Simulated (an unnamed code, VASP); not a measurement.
## One calculation of Mg, two programs

```
CELL_PARAMETERS angstrom
3.17683 0.00000 0.00000
-1.58841 2.75121 0.00000
0.00000 0.00000 10.31886
ATOMIC_POSITIONS crystal
Mg 0.66667 0.33333 0.75000
Mg 0.00000 0.00000 0.50000
Mg 0.33333 0.66667 0.25000
Mg 0.00000 0.00000 0.00000
```

Alike in both runs: functional r2SCAN; k mesh 6 × 6 × 2; occupations fermi-dirac, width 0.05 eV; no spin polarisation.

|  | VASP | unnamed code |
| --- | --- | --- |
| version | VASP 6.6.1 | unnamed code |
| potentials or method | VASP PAW PBE potentials, release 64 (Mg) | unnamed-code PAW |
| plane-wave cutoff (eV) | 520 | 500 |
| valence electrons in the cell | 8 | 40 |
| task | single point | projected density of states |

```csv
,VASP,unnamed code,unnamed code less VASP
gap on the k mesh at the Fermi level (eV),none,none,-
pressure (GPa),-0.1,0.2,+0.28
"traceless stress, the component that is largest in VASP (GPa)",0.93,0.93,+0.006
```

VASP's potentials were made for PBE, not for r2SCAN. A gap of «none» marks a metal or a gap that the smearing closes. VASP's potentials hold 8 valence electrons a cell and the unnamed code's 40, so a difference there can come from the potentials and not from the codes.

The k mesh is coarse, so the values compare programs but aren't converged.

How long it took:

- unnamed code: 4.9 s of wall time on 2 threads of an AMD EPYC 7R43 (Zen 3), started by `dft run input.yaml --threads 2 --pin off --max-ram 5632MiB --backend cpu --events-out ev --progress --plain --runs-dir out`.

Each run was timed once on a shared host, so it is rough. A run may also have computed things that aren't shown. The unnamed code was a development build. These times show the scale of the cost.
